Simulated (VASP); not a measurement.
# BaS (P6_3/mmc) in VASP: relaxation of cell and atoms with PBEsol

Aim: the relaxation of cell and atoms of BaS with PBEsol.

Everything below comes from runs of VASP 6.6.1. Logs are shortened: lines on timing, memory, paths and dates and some standing lists are left out, and cuts for length are marked.

**1. The cell of the first run**

It takes space group P6_3/mmc (No. 194, hexagonal). Conventional cell: a = 5.306 Å, b = 5.306 Å, c = 6.293 Å, α = 90.00°, β = 90.00°, γ = 120.00°. Within 4.0 Å of Ba (site symmetry -6m2) lie 5 S at 3.06 to 3.15 Å. S (site symmetry -6m2) has 5 Ba at 3.06 to 3.15 Å within 4.0 Å.

**2. Relaxation of cell and atoms, PBEsol**

The input, INCAR:

```
PREC     = Accurate       # precision mode
ENCUT    = 600            # plane-wave cutoff, eV
EDIFF    = 1E-6           # SCF threshold, eV
ISMEAR   = 0              # smearing method
SIGMA    = 0.02           # smearing width, eV
LREAL    = False          # projectors in reciprocal space
LASPH    = True           # aspherical terms in the spheres
NELM     = 60             # most SCF steps
ALGO     = Normal         # electronic algorithm
ISIF     = 3              # what is computed and relaxed
LWAVE    = False          # write WAVECAR
LCHARG   = False          # write CHGCAR
GGA      = PS             # functional
IBRION   = 2              # ionic algorithm
NSW      = 80             # ionic steps
EDIFFG   = -0.01          # ionic threshold
```

The input, KPOINTS:

```
Automatic mesh
0
Gamma
  6 6 4
```

The input, POSCAR:

```
BaS
1.0
    5.3064477785      0.0000000000      0.0000000000
   -2.6532238893      4.5955185801      0.0000000000
    0.0000000000      0.0000000000      6.2927561454
Ba S
2 2
Direct
    0.6666666667      0.3333333333      0.4374966559
    0.3333333333      0.6666666667     -0.0625033441
    0.6666666667      0.3333333333      0.9375043441
    0.3333333333      0.6666666667      0.4375043441
```

Potentials or basis: VASP PAW PBE potentials, release 64 (Ba_sv, S).

Command:

```
cat potpaw_PBE.64/Ba_sv/POTCAR potpaw_PBE.64/S/POTCAR > POTCAR
mpirun -np 1 vasp_std > vasp.out
```

OUTCAR:

```text
PREC = Accurate
   ENCUT = 600
   EDIFF = 1E-6
   ISMEAR = 0
   LREAL = False
   LASPH = True
   NELM = 60
   ISIF = 3
   GGA = PS
   IBRION = 2
   NSW = 80
   EDIFFG = -0.01

 ion  position               nearest neighbor table
   1  0.667  0.333  0.437-   4 3.06   4 3.06   4 3.06   3 3.15   3 3.15   2 4.39   2 4.39   2 4.39
                             2 4.39   2 4.39   2 4.39
   2  0.333  0.667  0.937-   3 3.06   3 3.06   3 3.06   4 3.15   4 3.15   1 4.39   1 4.39   1 4.39
                             1 4.39   1 4.39   1 4.39
   3  0.667  0.333  0.938-   2 3.06   2 3.06   2 3.06   1 3.15   1 3.15
   4  0.333  0.667  0.438-   1 3.06   1 3.06   1 3.06   2 3.15   2 3.15

  LATTYP: Found a hexagonal cell.
 ALAT       =     5.3064477785
 C/A-ratio  =     1.1858697962

  Lattice vectors:

 A1 = (   5.3064477785,   0.0000000000,   0.0000000000)
 A2 = (  -2.6532238893,   4.5955185801,   0.0000000000)
 A3 = (   0.0000000000,   0.0000000000,   6.2927561454)

Analysis of symmetry for initial positions (statically):
=====================================================================
 Subroutine PRICEL returns:
 Original cell was already a primitive cell.

 Routine SETGRP: Setting up the symmetry group for a
 hexagonal supercell.

 Subroutine GETGRP returns: Found 12 space group operations
 (whereof  6 operations were pure point group operations)
 out of a pool of 24 trial point group operations.

The static configuration has the point symmetry C_3v.
 The point group associated with its full space group is C_6v.

Analysis of symmetry for dynamics (positions and initial velocities):
=====================================================================
 Subroutine PRICEL returns:
 Original cell was already a primitive cell.

 Routine SETGRP: Setting up the symmetry group for a
 hexagonal supercell.

 Subroutine GETGRP returns: Found 12 space group operations
 (whereof  6 operations were pure point group operations)
 out of a pool of 24 trial point group operations.

The dynamic configuration has the point symmetry C_3v.
 The point group associated with its full space group is C_6v.

 Subroutine INISYM returns: Found 12 space group operations
 (whereof  6 operations are pure point group operations),
 and found     1 'primitive' translations

----------------------------------------------------------------------------------------

                                     Primitive cell

  volume of cell :     153.4544

  direct lattice vectors                    reciprocal lattice vectors
     5.306447778  0.000000000  0.000000000     0.188449984  0.108801649  0.000000000
    -2.653223889  4.595518580  0.000000000     0.000000000  0.217603298  0.000000000
     0.000000000  0.000000000  6.292756145     0.000000000  0.000000000  0.158912880

  length of vectors
     5.306447778  5.306447779  6.292756145     0.217603298  0.217603298  0.158912880

  position of ions in fractional coordinates (direct lattice)
     0.666666667  0.333333333  0.437496656
     0.333333333  0.666666667  0.937496656
     0.666666667  0.333333333  0.937504344
     0.333333333  0.666666667  0.437504344

  ion indices of the primitive-cell ions
   primitive index   ion index
                 1           1
                 2           2
                 3           3
                 4           4

----------------------------------------------------------------------------------------

 KPOINTS: Automatic mesh

Automatic generation of k-mesh.
 Grid dimensions read from file:
 generate k-points for:    6    6    4

 Generating k-lattice:

  Cartesian coordinates                     Fractional coordinates (reciprocal lattice)
     0.031408331  0.018133608  0.000000000     0.166666667 -0.000000000  0.000000000
     0.000000000  0.036267216  0.000000000     0.000000000  0.166666667  0.000000000
     0.000000000  0.000000000  0.039728220     0.000000000  0.000000000  0.250000000

  Length of vectors
     0.036267216  0.036267216  0.039728220

  Shift w.r.t. Gamma in fractional coordinates (k-lattice)
     0.000000000  0.000000000  0.000000000

 Subroutine IBZKPT returns following result:
 ===========================================

 Found     21 irreducible k-points:

 Following reciprocal coordinates:
            Coordinates               Weight
  0.000000  0.000000  0.000000      1.000000
  0.166667  0.000000  0.000000      6.000000
  0.333333  0.000000  0.000000      6.000000
  0.500000  0.000000  0.000000      3.000000
  0.166667  0.166667  0.000000      6.000000
  0.333333  0.166667  0.000000     12.000000
[... 13 lines left out ...]
  0.333333  0.166667  0.500000     12.000000
  0.333333  0.333333  0.500000      2.000000
   k-points           NKPTS =     21   k-points in BZ     NKDIM =     21   number of bands    NBANDS=     20
   number of dos      NEDOS =    301   number of ions     NIONS =      4
   total plane-waves  NPLWV =  88200
   dimension x,y,z NGX =    42 NGY =   42 NGZ =   50
   dimension x,y,z NGXF=    84 NGYF=   84 NGZF=  100
   ions per type =               2   2
   NGX,Y,Z   is equivalent  to a cutoff of  13.16, 13.16, 13.21 a.u.
   NGXF,Y,Z  is equivalent  to a cutoff of  26.32, 26.32, 26.42 a.u.
 SYSTEM =  unknown system
   PREC   = accura    normal or accurate (medium, high low for compatibility)
   ISTART =      0    job   : 0-new  1-cont  2-samecut
   ICHARG =      2    charge: 1-file 2-atom 10-const
   ISPIN  =      1    spin polarized calculation?
   LNONCOLLINEAR =      F non collinear calculations
   LSORBIT =      F    spin-orbit coupling
   LASPH  =      T    aspherical Exc in radial PAW
   ENCUT  =  600.0 eV  44.10 Ry    6.64 a.u.  10.60 10.60 12.57*2*pi/ulx,y,z
   NELM   =     60;   NELMIN=  2; NELMDL= -5     # of ELM steps
   EDIFF  = 0.1E-05   stopping-criterion for ELM
   LREAL  =      F    real-space projection
   EDIFFG = -.1E-01   stopping-criterion for IOM
   NSW    =     80    number of steps for IOM
   IBRION =      2    ionic relax: 0-MD 1-quasi-New 2-CG
   NFREE  =      1    steps in history (QN), initial steepest desc. (CG)
   ISIF   =      3    stress and relaxation
   ISYM   =      2    0-nonsym 1-usesym 2-fastsym
   POTIM  = 0.5000    time-step for ionic-motion
   TEBEG  =    0.0;   TEEND  =   0.0 temperature during run
   PSTRESS=    0.0 pullay stress
   NELECT =      32.0000    total number of electrons
   NUPDOWN=      -1.0000    fix difference up-down
   EMIN   =  10.00;   EMAX   =-10.00  energy-range for DOS
   EFERMI =   0.00;   METHOD = LEGACY
   ISMEAR =     0;   SIGMA  =   0.02  broadening in eV -4-tet -1-fermi 0-gaus
   EFERMI_NEDOS =   21; number of points for ismear=-14 and -15
   IALGO  =     38    algorithm
   IMIX   =      4    mixing-type and parameters
     AMIX     =   0.40;   BMIX     =  1.00
     AMIX_MAG =   1.60;   BMIX_MAG =  1.00
  volume/ion in A,a.u.               =      38.36       258.89
  Fermi-wavevector in a.u.,A,eV,Ry     =   0.970804  1.834554 12.822962  0.942461
  Thomas-Fermi vector in A             =   2.100970
   LORBIT       =      0    0 simple, 1 ext, 2 COOP (PROOUT), +10 PAW based schemes
   GGA     = PS    functional components
   LHFCALC =     F    Hartree Fock is set to
   AEXX    =    0.0000 exact exchange contribution
   IVDW    =     0    specifies the selected vdW correction
   LEPSILON=     F    determine dielectric tensor
   LRPA    =     F    only Hartree local field effects (RPA)
 conjugate gradient relaxation of ions
 non-spin polarized calculation
 Gauss-broadening in eV      SIGMA  =   0.02
  energy-cutoff  :      600.00
  volume of cell :      153.45
 maximum number of plane-waves:      5161
   NGX = 21   NGY = 21   NGZ = 25

--------------------------------------- Ionic step        1  -------------------------------------------

 number of electron      32.0000000 magnetization

 Free energy of the ion-electron system (eV)
  ---------------------------------------------------
  ext. energy  EPLUGINS =         0.00000000
  ---------------------------------------------------
  free energy    TOTEN  =       -20.92112816 eV

  energy without entropy =      -20.92112816  energy(sigma->0) =      -20.92112816

------------------------ aborting loop because EDIFF is reached ----------------------------------------

  FORCE on cell =-STRESS in cart. coord.  units (eV):
  Direction    XX          YY          ZZ          XY          YZ          ZX
  --------------------------------------------------------------------------------------
  -------------------------------------------------------------------------------------
  Total        0.5145593      0.5145593      0.5876585     -0.0000000     -0.0000000      0.0000000
  in kB        5.3723792      5.3723792      6.1355896     -0.0000000     -0.0000000      0.0000000
  external PRESSURE =       5.6267827 kB  Pullay stress =       0.0000000 kB

 VOLUME and BASIS-vectors are now :
 -----------------------------------------------------------------------------
  energy-cutoff  :      600.00
  volume of cell :      153.45
      direct lattice vectors                 reciprocal lattice vectors
     5.306447778  0.000000000  0.000000000     0.188449984  0.108801649  0.000000000
    -2.653223889  4.595518580  0.000000000     0.000000000  0.217603298  0.000000000
     0.000000000  0.000000000  6.292756145     0.000000000  0.000000000  0.158912880
[... 115 lines left out ...]
 POSITION                                       TOTAL-FORCE (eV/Angst)
 -----------------------------------------------------------------------------------
      2.66624      1.53935      2.76849         0.000000     -0.000000      0.000103
     -0.00000      3.07871      5.93249         0.000000      0.000000      0.000103
      2.66624      1.53935      5.93253        -0.000000      0.000000     -0.000103
     -0.00000      3.07871      2.76853         0.000000     -0.000000     -0.000103
 -----------------------------------------------------------------------------------
    total drift:                               -0.000000      0.000000     -0.000605

  FREE ENERGIE OF THE ION-ELECTRON SYSTEM (eV)
  ---------------------------------------------------
  free  energy   TOTEN  =       -20.9251668771 eV

  energy  without entropy=      -20.9251668771  energy(sigma->0) =      -20.92516688

--------------------------------------- Ionic step        5  -------------------------------------------

 number of electron      32.0000000 magnetization

 Free energy of the ion-electron system (eV)
  ---------------------------------------------------
  ext. energy  EPLUGINS =         0.00000000
  ---------------------------------------------------
  free energy    TOTEN  =       -20.92519713 eV

  energy without entropy =      -20.92519713  energy(sigma->0) =      -20.92519713

 E-fermi :   0.5846     XC(G=0):  -7.8097

 val. band max:        0.4802373618   @ k =   0.0000   0.0000   0.0000
 cond. band min:       2.8033123930   @ k =   0.3333   0.3333   0.0000
 fundamental gap:      2.3230750312
 Fermi energy:         0.5845993237

 k-point     1 :       0.0000    0.0000    0.0000
  band No.  band energies     occupation
      1     -25.6864      2.00000
      2     -25.6264      2.00000
      3     -11.1966      2.00000
      4     -11.0147      2.00000
      5     -11.0147      2.00000
      6     -10.8378      2.00000
[... 12 lines left out ...]
     19       4.0592      0.00000
     20       5.2485      0.00000
[... 480 lines left out ...]
 POSITION                                       TOTAL-FORCE (eV/Angst)
 -----------------------------------------------------------------------------------
      2.66724      1.53993      2.76692        -0.000000      0.000000      0.000080
     -0.00000      3.07987      5.92912         0.000000     -0.000000      0.000080
      2.66724      1.53993      5.92915        -0.000000      0.000000     -0.000080
     -0.00000      3.07987      2.76694         0.000000     -0.000000     -0.000080
 -----------------------------------------------------------------------------------
    total drift:                               -0.000000      0.000000     -0.000593

  FREE ENERGIE OF THE ION-ELECTRON SYSTEM (eV)
  ---------------------------------------------------
  free  energy   TOTEN  =       -20.9251971306 eV

  energy  without entropy=      -20.9251971306  energy(sigma->0) =      -20.92519713

 reached required accuracy - stopping structural energy minimisation
```

Run time: 2.2 min. Hardware: 1 thread of Intel Xeon Platinum 8488C (Sapphire Rapids), shared host; peak memory 0.34 GiB.

What came out:

* Free energy: -20.9252 eV
* Relaxed volume: 38.97 Å³/atom
* Relaxed cell: a = 5.334 Å, b = 5.334 Å, c = 6.324 Å, α = 90.00°, β = 90.00°, γ = 120.00°
* Space group after relaxing (to 0.1 Å): P6_3/mmc (No. 194)
* Energy gained by relaxing: 1.0 meV/atom
* Ionic steps: 5
* Pressure after relaxing: 0.0 GPa
* Band gap on the k mesh: 2.32 eV (least direct gap 2.47 eV)

The path:
```
step  energy change (eV)  largest force (eV/Å)  pressure (GPa)  volume (Å³)
   1              0.0000                0.0001            0.56       153.45
   2             -0.0037                0.0001           -0.15       156.47
   3             -0.0040                0.0001            0.00       155.78
   4             -0.0040                0.0001            0.00       155.83
   5             -0.0041                0.0001           -0.01       155.86
```

Final structure:
```
Ba S
1.0
     5.33449    0.00000    0.00000
    -2.66724    4.61980    0.00000
     0.00000    0.00000    6.32440
Ba S
2 2
Cartesian
  2.6672 1.5399 2.7669
  0.0000 3.0799 5.9291
  2.6672 1.5399 5.9291
  0.0000 3.0799 2.7669
```

Caveat: the PAW data sets were made with another functional, which shifts forces and pressure a little; spin-orbit coupling is left out, which moves the levels of the heavy elements.
